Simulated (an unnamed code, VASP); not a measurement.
SiC in VASP and in the unnamed code

POSCAR

```
SiC
1.0
    4.3480000000      0.0000000000      0.0000000000
    0.0000000000     -4.3480000000      0.0000000000
    0.0000000000      0.0000000000     -4.3480000000
Si C
4 4
Direct
    0.0000000000      0.4379024839      0.5000000000
    0.5000000000      0.0000000000      0.5000000000
    0.5000000000      0.5000000000      0.0000000000
    0.0000000000      0.0000000000      0.0000000000
    0.7500000000      0.7500000000      0.7500000000
    0.2500000000      0.2500000000      0.7500000000
    0.2500000000      0.7500000000      0.2500000000
    0.7500000000      0.2500000000      0.2500000000
```

The input INCAR.step1:

```
ALGO = Normal
EDIFF = 1E-4
ENCUT = 520
GGA = PE
ISMEAR = 0
LASPH = T
LCHARG = F
LREAL = F
LWAVE = T
NBANDS = 26
NELM = 80
PREC = Accurate
SIGMA = 0.05
```

File INCAR.step2:

```
ALGO = Normal
EDIFF = 1E-7
ENCUT = 520
ISIF = 2
ISMEAR = 0
ISTART = 1
LASPH = T
LCHARG = F
LMIXTAU = T
LREAL = F
LWAVE = F
METAGGA = R2SCAN
NBANDS = 26
NELM = 80
PREC = Accurate
SIGMA = 0.05
```

The input KPOINTS:

```
k-points
0
Gamma
  6 6 6
```

Input for the unnamed code:

```yaml
crystal:
  lattice:
    - [4.348, 0.0, 0.0]
    - [0.0, -4.348, 0.0]
    - [0.0, 0.0, -4.348]
  atoms:
    - { symbol: Si, position: [0.0, 0.4379024839, 0.5] }
    - { symbol: Si, position: [0.5, 0.0, 0.5] }
    - { symbol: Si, position: [0.5, 0.5, 0.0] }
    - { symbol: Si, position: [0.0, 0.0, 0.0] }
    - { symbol: C, position: [0.75, 0.75, 0.75] }
    - { symbol: C, position: [0.25, 0.25, 0.75] }
    - { symbol: C, position: [0.25, 0.75, 0.25] }
    - { symbol: C, position: [0.75, 0.25, 0.25] }
basis:
  ecutwfc: 500
kpoints:
  mp_grid: { grid: [6, 6, 6] }
hamiltonian:
  xc: r2scan
scf:
  occupations: { method: gaussian, width: 0.05 }
output:
  forces: true
  stress: true
  eigenvalues: true
```

Alike in both runs: task single point; functional r2SCAN; k mesh 6 × 6 × 6; occupations gaussian, width 0.05 eV; no spin polarisation.

|  | VASP | unnamed code |
| --- | --- | --- |
| version | VASP 6.6.1 | unnamed code |
| potentials or method | VASP PAW PBE potentials, release 64 (Si, C) | scalar-relativistic, plane waves, PAW |
| plane-wave cutoff (eV) | 520 | 500 |
| valence electrons in the cell | 32 | 32 |

VASP gave:

| Property | Result |
| --- | --- |
| gap on the k mesh at the Fermi level (eV) | 0.56 |
| least direct gap on the mesh (eV) | 0.56 |
| pressure (GPa) | 3.6 |
| traceless stress, the component that is largest in VASP (GPa) | -4.72 |
| rms of the force components (eV/Å) | 1.660 |

Task: Which values does the unnamed code return?

Result: gap on the k mesh at the Fermi level (eV): 0.55; least direct gap on the mesh (eV): 0.55; pressure (GPa): 3.9; traceless stress, the component that is largest in VASP (GPa): -4.77; rms of the force components (eV/Å): 1.664.

VASP's potentials were made for PBE, not for r2SCAN. Atom by atom the forces differ by 0.005 eV/Å (rms over components).

Time and hardware:

- unnamed code: 4.9 s of wall time on 2 threads of an Intel Xeon 6975P-C (Granite Rapids), started by `dft run input.yaml --threads 2 --pin off --max-ram 5120MiB --backend cpu --events-out ev --progress --plain --runs-dir out`.

Each time is that of a single run on a host shared with other jobs, which can slow it. A run may also have computed things that aren't shown. The unnamed code was a development build. These times show the scale of the cost.
